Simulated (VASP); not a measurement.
TaBiO:

```xyz
3
Lattice="0.0000 2.4354 7.1700 1.6837 0.0000 7.1700 1.6837 2.4354 0.0000" Properties=species:S:1:pos:R:3 pbc="T T T"
Ta    1.6837    2.4354    4.7170
Bi    1.6837    2.4354    9.5735
O     1.6837    2.4354    0.0493
```

The cell was generated, and may not be a known phase.

| Quantity | Value |
| --- | --- |
| Program | VASP 6.6.1 |
| Task | relaxation of cell and atoms |
| Functional | PBE |
| Potentials or basis | VASP PAW PBE potentials, release 64 (Ta_sv_GW, Bi_d, O) |
| Cutoff | 700 eV |
| k mesh | 5 × 5 × 5 |
| Occupations | gaussian, width 0.15 eV |
| Spin | no spin polarisation |

At the start: pressure 1.3 GPa; volume 19.60 Å³/atom.

Where does the relaxation end?

Over 23 steps the energy falls by 1735.5 meV/atom and the volume is 22.36 Å³/atom (+14.1 %); space group Fmm2 (No. 42, to 0.1 Å) before and after.

The path:
| step | energy change (eV) | largest force (eV/Å) | pressure (GPa) | volume (Å³) |
| --- | --- | --- | --- | --- |
| 1 | 0.0000 | 4.3714 | 1.34 | 58.80 |
| 2 | -2.1553 | 4.0854 | -11.60 | 59.73 |
| 3 | -2.9402 | 3.2331 | -13.54 | 59.77 |
| 4 | -3.7788 | 2.9150 | 7.33 | 51.05 |
| 5 | -3.7808 | 2.9611 | 6.34 | 51.30 |
| 6 | -4.2747 | 1.9598 | 10.33 | 51.41 |
| 7 | -4.2979 | 1.8423 | 12.23 | 51.43 |
| 8 | -4.5980 | 1.2853 | -5.42 | 58.61 |
| 9 | -4.6052 | 1.3163 | -3.41 | 57.48 |
| 10 | -4.7825 | 0.9687 | -0.65 | 57.66 |
| 11 | -4.9004 | 1.4296 | 4.33 | 57.84 |
| 12 | -4.9063 | 1.6279 | 6.66 | 57.88 |
| 13 | -4.9747 | 1.3729 | 5.66 | 58.96 |
| 14 | -5.0972 | 0.7069 | 3.59 | 62.21 |
| 15 | -5.1035 | 0.9741 | 3.06 | 63.72 |
| 16 | -5.1493 | 0.6055 | 0.73 | 65.16 |
| 17 | -5.1657 | 0.6166 | -3.68 | 68.49 |
| 18 | -5.1731 | 0.5121 | -2.25 | 67.31 |
| 19 | -5.2011 | 0.0325 | -0.86 | 67.27 |
| 20 | -5.2040 | 0.1887 | -0.24 | 67.25 |
| 21 | -5.2041 | 0.2195 | -0.12 | 67.25 |
| 22 | -5.2055 | 0.1412 | -0.05 | 67.18 |
| 23 | -5.2064 | 0.0015 | 0.06 | 67.07 |

Final structure:
```
Ta Bi O
1.0
     0.00000    2.81449    7.30461
     1.63113    0.00000    7.30461
     1.63113    2.81449    0.00000
Ta Bi O
1 1 1
Direct
  0.36572 0.36572 0.63428
  0.69268 0.69268 0.30732
  0.94160 0.94160 0.05840
```

Caveat: the k points lie up to 0.45 Å⁻¹ apart in the final cell, too coarse for converged energies and pressures of a metal.

Timing: the PBE cell relaxation behind this (3 atoms in its input) took 21 min on one MPI rank of Intel Xeon 6975P-C (Granite Rapids). Command: `mpirun -np 1 vasp_std > vasp.out`. The host was shared with other jobs.
